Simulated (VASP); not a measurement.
Write the native input for VASP 6.6.1 that does the following.

```
Task                   : relaxation of cell and atoms
Functional             : PBE
Potentials or basis    : VASP PAW PBE potentials, release 64 (In_d, O)
Cutoff                 : 600 eV
k mesh                 : 2 × 2 × 2
Occupations            : gaussian, width 0.01 eV
Spin                   : no spin polarisation
Dipole correction      : no
Further INCAR settings : LREAL = Auto; ALGO = Normal; EDIFF = 1e-06; IBRION = 2; EDIFFG = -0.01; NSW = 80; ISIF = 3
```

The structure of In2O3 lies in POSCAR:

```
In2O3
1.0
   -5.0585000000      5.0585000000      5.0585000000
    5.0585000000     -5.0585000000      5.0585000000
    5.0585000000      5.0585000000     -5.0585000000
In O
16 24
Direct
    0.5000000000      0.5000000000      0.5000000000
    0.5000000000      0.0000000000      0.0000000000
    0.0000000000      0.5000000000      0.0000000000
    0.0000000000      0.0000000000      0.5000000000
    0.2500000000      0.7163000000      0.4663000000
    0.7500000000      0.7837000000      0.0337000000
    0.4663000000      0.2500000000      0.7163000000
    0.0337000000      0.7500000000      0.7837000000
    0.7163000000      0.4663000000      0.2500000000
    0.7837000000      0.0337000000      0.7500000000
    0.7500000000      0.2837000000      0.5337000000
    0.2500000000      0.2163000000      0.9663000000
    0.5337000000      0.7500000000      0.2837000000
    0.9663000000      0.2500000000      0.2163000000
    0.2837000000      0.5337000000      0.7500000000
    0.2163000000      0.9663000000      0.2500000000
    0.5354000000      0.7708000000      0.5470000000
    0.7238000000      0.9884000000      0.9530000000
    0.9646000000      0.5116000000      0.2354000000
    0.7762000000      0.7292000000      0.2646000000
    0.5470000000      0.5354000000      0.7708000000
    0.9530000000      0.7238000000      0.9884000000
    0.2354000000      0.9646000000      0.5116000000
    0.2646000000      0.7762000000      0.7292000000
    0.7708000000      0.5470000000      0.5354000000
    0.9884000000      0.9530000000      0.7238000000
    0.5116000000      0.2354000000      0.9646000000
    0.7292000000      0.2646000000      0.7762000000
    0.4646000000      0.2292000000      0.4530000000
    0.2762000000      0.0116000000      0.0470000000
    0.0354000000      0.4884000000      0.7646000000
    0.2238000000      0.2708000000      0.7354000000
    0.4530000000      0.4646000000      0.2292000000
    0.0470000000      0.2762000000      0.0116000000
    0.7646000000      0.0354000000      0.4884000000
    0.7354000000      0.2238000000      0.2708000000
    0.2292000000      0.4530000000      0.4646000000
    0.0116000000      0.0470000000      0.2762000000
    0.4884000000      0.7646000000      0.0354000000
    0.2708000000      0.7354000000      0.2238000000
```

The input as run:

INCAR

```
PREC = Accurate ; ENCUT = 600
EDIFF = 1E-6 ; ISMEAR = 0
SIGMA = 0.01 ; LREAL = Auto
LASPH = T ; NELM = 60
ALGO = Normal ; ISIF = 3
LWAVE = F ; LCHARG = F
GGA = PE ; IBRION = 2
NSW = 80 ; EDIFFG = -0.01
LUSENCCL = F
```

KPOINTS

```
Automatic mesh
0
Gamma
  2 2 2
```

Potentials or basis: VASP PAW PBE potentials, release 64 (In_d, O).

The run is started by

```bash
$ cat potpaw_PBE.64/In_d/POTCAR potpaw_PBE.64/O/POTCAR > POTCAR
$ mpirun -np 1 vasp_std > vasp.out
```

Results of the run:

- Relaxed volume: 13.63 Å³/atom
- Relaxed cell: a = 8.914 Å, b = 8.914 Å, c = 8.914 Å, α = 109.47°, β = 109.47°, γ = 109.47°
- Space group after relaxing (to 0.1 Å): Ia-3 (No. 206)
- Energy gained by relaxing: 19.5 meV/atom
- Ionic steps: 15
- Pressure after relaxing: 0.0 GPa
- Largest force after relaxing: 0.004 eV/Å
- Band gap on the k mesh: 0.92 eV

Caveat: the k points lie up to 0.43 Å⁻¹ apart in the final cell; spin-orbit coupling is left out, which moves the levels of the heavy elements.

It took 22 min on 1 × NVIDIA H100 80GB with 1 thread of AMD EPYC 7R13 Processor (Zen 3) (shared host), peak memory 1.7 GiB.
